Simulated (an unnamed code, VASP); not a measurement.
**One calculation of ZnO, two programs**

```
Zn O
1.0
     3.10645    0.00000    0.00000
    -1.55323    2.69027    0.00000
     0.00000    0.00000    5.42449
Zn O
2 2
Cartesian
  0.0000 1.7935 0.0100
  1.5532 0.8968 2.7223
  0.0000 1.7935 2.1853
  1.5532 0.8968 4.8975
```

Alike in both runs: task single point; functional LDA; k mesh 12 × 12 × 6; occupations gaussian, width 0.05 eV; no spin polarisation.

```csv
,VASP,unnamed code
version,VASP 6.6.1,unnamed code
potentials or method,"VASP PAW LDA potentials, release 64 (Zn, O), cutoff 520 eV","scalar-relativistic, plane waves, PAW"
valence electrons in the cell,36,36
```

VASP gave:

* gap on the k mesh at the Fermi level (eV): 0.70
* least direct gap on the mesh (eV): 0.70
* pressure (GPa): 6.9
* traceless stress, the component that is largest in VASP (GPa): -17.08
* rms of the force components (eV/Å): 0.545

Question: What did the unnamed code give for the same quantities?

Answer: gap on the k mesh at the Fermi level (eV): 0.69; least direct gap on the mesh (eV): 0.69; pressure (GPa): 5.4; traceless stress, the component that is largest in VASP (GPa): -16.17; rms of the force components (eV/Å): 0.510.

LDA's correlation is that of Perdew and Zunger in VASP and of Perdew and Wang (1992) in the unnamed code. Atom by atom the forces differ by 0.036 eV/Å (rms over components).

Time and hardware:

|  | VASP | unnamed code |
| --- | --- | --- |
| wall time | not given | 25 s |
| run on | 1 core | 1 thread |
| processor | AMD EPYC 9R14 (Zen 4) | Arm Neoverse N1 |
| launch command | `mpirun -np 1 vasp_std > vasp.out` | `dft run input.yaml --threads 1 --pin off --max-ram 2048MiB --backend cpu --events-out ev --progress --plain --runs-dir out` |

Each run was timed once on a host shared with other jobs, which can slow it. A time includes anything else that the run computed. The unnamed code was a development build. These times show the scale of the cost.
